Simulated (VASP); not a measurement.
BaTiO3:

```
Ba Ti O
1.0
     4.07825    0.00000    0.00000
     0.00000    4.07825    0.00000
     0.00000    0.00000    4.09680
Ba Ti O
1 1 3
Direct
  0.00000 0.00000 0.99703
  0.50000 0.50000 0.48265
  0.50000 0.50000 0.02227
  0.50000 0.00000 0.51302
  0.00000 0.50000 0.51302
```

```yaml
Program: VASP 6.6.1
Task: relaxation of the atoms
Functional: PBE
Potentials_or_basis: VASP PAW PBE potentials, release 64 (Ba_sv, Ti_sv, O)
Cutoff: 520 eV
k_mesh: 8 × 8 × 8
Occupations: fermi-dirac, width 0.02 eV
Spin: no spin polarisation
```

At the start: pressure -4.3 GPa; volume 13.63 Å³/atom.

Q: Where does the relaxation end?

A: Over 7 steps the energy falls by 2.7 meV/atom at a fixed cell; space group P4mm (No. 99, to 0.1 Å) before and after.

Step by step:
```csv
step,energy change (eV),largest force (eV/Å),pressure (GPa)
1,0.0000,0.4302,-4.31
2,-0.0109,0.1802,-3.59
3,-0.0127,0.0657,-3.11
4,-0.0127,0.0647,-3.14
5,-0.0130,0.0499,-3.11
6,-0.0133,0.0290,-3.03
7,-0.0134,0.0087,-3.06
```

Final structure:
```
Ba Ti O
1.0
     4.07825    0.00000    0.00000
     0.00000    4.07825    0.00000
     0.00000    0.00000    4.09680
Ba Ti O
1 1 3
Direct
  0.00000 0.00000 0.99359
  0.50000 0.50000 0.47621
  0.50000 0.50000 0.03030
  0.50000 0.00000 0.51395
  0.00000 0.50000 0.51395
```

Run time: the PBE relaxation behind this (5 atoms in its input) took 7.6 min on one MPI rank of Intel Xeon (Emerald Rapids). The command was `mpirun -np 1 vasp_std > vasp.out`. The host was shared with other jobs, which can slow a run.
